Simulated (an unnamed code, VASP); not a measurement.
# Si3N4 in VASP and in the unnamed code

```
CELL_PARAMETERS angstrom
7.75230 0.00000 0.00000
-3.87615 6.71369 0.00000
0.00000 0.00000 5.61980
ATOMIC_POSITIONS crystal
Si 0.08210 0.50890 0.68280
Si 0.49110 0.57320 0.68280
Si 0.42680 0.91790 0.68280
Si 0.50890 0.08210 0.18280
Si 0.57320 0.49110 0.18280
Si 0.91790 0.42680 0.18280
Si 0.25630 0.17120 0.47260
Si 0.82880 0.08510 0.47260
Si 0.91490 0.74370 0.47260
Si 0.17120 0.25630 0.97260
Si 0.08510 0.82880 0.97260
Si 0.74370 0.91490 0.97260
N 0.00000 0.00000 0.50000
N 0.00000 0.00000 0.00000
N 0.33333 0.66667 0.63510
N 0.66667 0.33333 0.13510
N 0.65330 0.61090 0.45920
N 0.38910 0.04240 0.45920
N 0.95760 0.34670 0.45920
N 0.61090 0.65330 0.95920
N 0.04240 0.38910 0.95920
N 0.34670 0.95760 0.95920
N 0.31690 0.31980 0.72880
N 0.68020 0.99710 0.72880
N 0.00290 0.68310 0.72880
N 0.31980 0.31690 0.22880
N 0.99710 0.68020 0.22880
N 0.68310 0.00290 0.22880
```

Alike in both runs: task electric field gradients; functional PBE; k mesh 4 × 4 × 5; occupations fermi-dirac, width 0.02 eV; no spin polarisation.

```csv
,VASP,unnamed code
version,VASP 6.6.1,unnamed code
potentials or method,"VASP PAW PBE potentials, release 64 (Si, N)","plane-wave PAW, scalar-relativistic"
plane-wave cutoff (eV),520,420
valence electrons in the cell,128,128
```

|  | VASP | unnamed code | unnamed code less VASP |
| --- | --- | --- | --- |
| gap on the k mesh at the Fermi level (eV) | 4.44 | 4.44 | +0.007 |
| pressure (GPa) | 5.4 | 5.7 | +0.28 |
| traceless stress, the component that is largest in VASP (GPa) | 2.45 | 2.48 | +0.022 |
| rms of the force components (eV/Å) | 0.811 | 0.809 | -0.0028 |
| size of Vzz on the site where it differs most (V/Å²) | 35.7 | 38.6 | +2.87 |

Atom by atom the forces differ by 0.005 eV/Å (rms over components). One of these differences is far larger than is usual between the two programs; its cause wasn't traced.

Cost of the runs:

|  | VASP | unnamed code |
| --- | --- | --- |
| wall time | not given | 61 s |
| run on | 1 core | 1 thread |
| processor | Intel Xeon Platinum 8259CL (Skylake/Cascade Lake) | Arm Neoverse V2 |
| launch command | `mpirun -np 1 vasp_std > vasp.out` | `dft run input.yaml --threads 1 --pin off --max-ram 2560MiB --backend cpu --events-out ev --progress --plain --runs-dir out` |

Each time is that of a single run on a shared host, so it is rough. A run may also have computed things that aren't shown. The unnamed code was a development build. These times show the scale of the cost.
